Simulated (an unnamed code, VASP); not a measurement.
**H8PtO6: VASP beside the unnamed code**

POSCAR

```
H8PtO6
1.0
    4.2067370000     -3.7012760000      0.0000000000
    4.2067370000      3.7012760000      0.0000000000
   -0.5729150000      0.0000000000      7.2898550000
H Pt O
16 2 12
Direct
    0.6260500000      0.8712770000      0.1523960000
    0.4755180000      0.1465810000      0.1606530000
    0.1322730000      0.3799140000      0.3524600000
    0.8905450000      0.2569510000      0.2533330000
    0.3799140000      0.1322730000      0.8524600000
    0.2569510000      0.8905450000      0.7533330000
    0.1465810000      0.4755180000      0.6606530000
    0.8712770000      0.6260500000      0.6523960000
    0.6067880000      0.7550780000      0.9076780000
    0.4376500000      0.4621700000      0.4907640000
    0.4621700000      0.4376500000      0.9907640000
    0.7550780000      0.6067880000      0.4076780000
    0.0293550000      0.9461390000      0.0167260000
    0.1664290000      0.8512810000      0.2874240000
    0.8512810000      0.1664290000      0.7874240000
    0.9461390000      0.0293550000      0.5167260000
    0.4978980000      0.0041380000      0.4956780000
    0.0041380000      0.4978980000      0.9956780000
    0.5961030000      0.0352220000      0.2353490000
    0.9689300000      0.4064610000      0.2592990000
    0.4064610000      0.9689300000      0.7592990000
    0.0352220000      0.5961030000      0.7353490000
    0.6625440000      0.6661580000      0.0180080000
    0.3156210000      0.3448620000      0.4889090000
    0.3448620000      0.3156210000      0.9889090000
    0.6661580000      0.6625440000      0.5180080000
    0.1389080000      0.8097620000      0.0736390000
    0.1836560000      0.8724750000      0.4267500000
    0.8724750000      0.1836560000      0.9267500000
    0.8097620000      0.1389080000      0.5736390000
```

INCAR.step1

```
  PREC = Accurate
  ENCUT = 520
  ISMEAR = -1
  SIGMA = 0.02
  LREAL = Auto
  LASPH = True
  NELM = 100
  NBANDS = 75
  GGA = PE
  ALGO = Normal
  EDIFF = 1E-4
  LWAVE = True
  LCHARG = False
```

INCAR.step2

```
  PREC = Accurate
  ENCUT = 520
  EDIFF = 1E-8
  ISMEAR = -1
  SIGMA = 0.02
  LREAL = Auto
  LASPH = True
  NELM = 100
  ALGO = Normal
  ISIF = 2
  LWAVE = False
  LCHARG = False
  METAGGA = R2SCAN
  LMIXTAU = True
  LEFG = True
  NBANDS = 75
  ISTART = 1
```

KPOINTS

```
regular mesh
0
Gamma
  4 4 3
```

Input for the unnamed code:

```yaml
crystal:
  lattice:
    - [4.206737, -3.701276, 0.0]
    - [4.206737, 3.701276, 0.0]
    - [-0.572915, 0.0, 7.289855]
  atoms:
    - { symbol: H, position: [0.62605, 0.871277, 0.152396] }
    - { symbol: H, position: [0.475518, 0.146581, 0.160653] }
    - { symbol: H, position: [0.132273, 0.379914, 0.35246] }
    - { symbol: H, position: [0.890545, 0.256951, 0.253333] }
    - { symbol: H, position: [0.379914, 0.132273, 0.85246] }
    - { symbol: H, position: [0.256951, 0.890545, 0.753333] }
    - { symbol: H, position: [0.146581, 0.475518, 0.660653] }
    - { symbol: H, position: [0.871277, 0.62605, 0.652396] }
    - { symbol: H, position: [0.606788, 0.755078, 0.907678] }
    - { symbol: H, position: [0.43765, 0.46217, 0.490764] }
    - { symbol: H, position: [0.46217, 0.43765, 0.990764] }
    - { symbol: H, position: [0.755078, 0.606788, 0.407678] }
    - { symbol: H, position: [0.029355, 0.946139, 0.016726] }
    - { symbol: H, position: [0.166429, 0.851281, 0.287424] }
    - { symbol: H, position: [0.851281, 0.166429, 0.787424] }
    - { symbol: H, position: [0.946139, 0.029355, 0.516726] }
    - { symbol: Pt, position: [0.497898, 0.004138, 0.495678] }
    - { symbol: Pt, position: [0.004138, 0.497898, 0.995678] }
    - { symbol: O, position: [0.596103, 0.035222, 0.235349] }
    - { symbol: O, position: [0.96893, 0.406461, 0.259299] }
    - { symbol: O, position: [0.406461, 0.96893, 0.759299] }
    - { symbol: O, position: [0.035222, 0.596103, 0.735349] }
    - { symbol: O, position: [0.662544, 0.666158, 0.018008] }
    - { symbol: O, position: [0.315621, 0.344862, 0.488909] }
    - { symbol: O, position: [0.344862, 0.315621, 0.988909] }
    - { symbol: O, position: [0.666158, 0.662544, 0.518008] }
    - { symbol: O, position: [0.138908, 0.809762, 0.073639] }
    - { symbol: O, position: [0.183656, 0.872475, 0.42675] }
    - { symbol: O, position: [0.872475, 0.183656, 0.92675] }
    - { symbol: O, position: [0.809762, 0.138908, 0.573639] }
kpoints:
  mp_grid: { grid: [4, 4, 3] }
scf:
  occupations: { method: fermi_dirac, width: 0.02 }
hamiltonian:
  xc: r2scan
  pseudopotentials: { kind: paw }
output:
  forces: true
  stress: true
  populations: true
  efg:
    quadrupole_moments_barn: { H: 0.00285783, O: -0.02558 }
    contact_densities: true
```

Alike in both runs: task electric field gradients; functional r2SCAN; k mesh 4 × 4 × 3; occupations fermi-dirac, width 0.02 eV; no spin polarisation.

|  | VASP | unnamed code |
| --- | --- | --- |
| version | VASP 6.6.1 | unnamed code |
| potentials or method | VASP PAW PBE potentials, release 64 (H, Pt, O) | plane-wave PAW, scalar-relativistic |
| plane-wave cutoff (eV) | 520 | 500 |
| valence electrons in the cell | 108 | 124 |

The unnamed code gave:

- gap on the k mesh at the Fermi level (eV): 1.91
- pressure (GPa): -5.8
- traceless stress, the component that is largest in VASP (GPa): 0.48
- rms of the force components (eV/Å): 0.262
- size of Vzz on the site where it differs most (V/Å²): 279.1

Question: Which values does VASP return?

Answer: gap on the k mesh at the Fermi level (eV): 1.85; pressure (GPa): -5.3; traceless stress, the component that is largest in VASP (GPa): 0.36; rms of the force components (eV/Å): 0.197; size of Vzz on the site where it differs most (V/Å²): 215.1.

VASP's potentials were made for PBE, not for r2SCAN. Atom by atom the forces differ by 0.069 eV/Å (rms over components). VASP's potentials hold 108 valence electrons a cell and the unnamed code's 124, so a difference there can come from the potentials and not from the codes.

Spin-orbit coupling is off throughout.

Run times:

|  | VASP | unnamed code |
| --- | --- | --- |
| wall time | not given | 125 s |
| run on | 1 core | 1 thread |
| processor | Intel Xeon Platinum 8488C (Sapphire Rapids) | Arm Neoverse V1 |
| launch command | `mpirun -np 1 vasp_std > vasp.out` | `dft run input.yaml --threads 1 --pin off --max-ram 2560MiB --backend cpu --events-out ev --progress --plain --runs-dir out` |

Each time is that of a single run on a shared host, so it is rough. A time includes anything else that the run computed. The unnamed code was a development build.
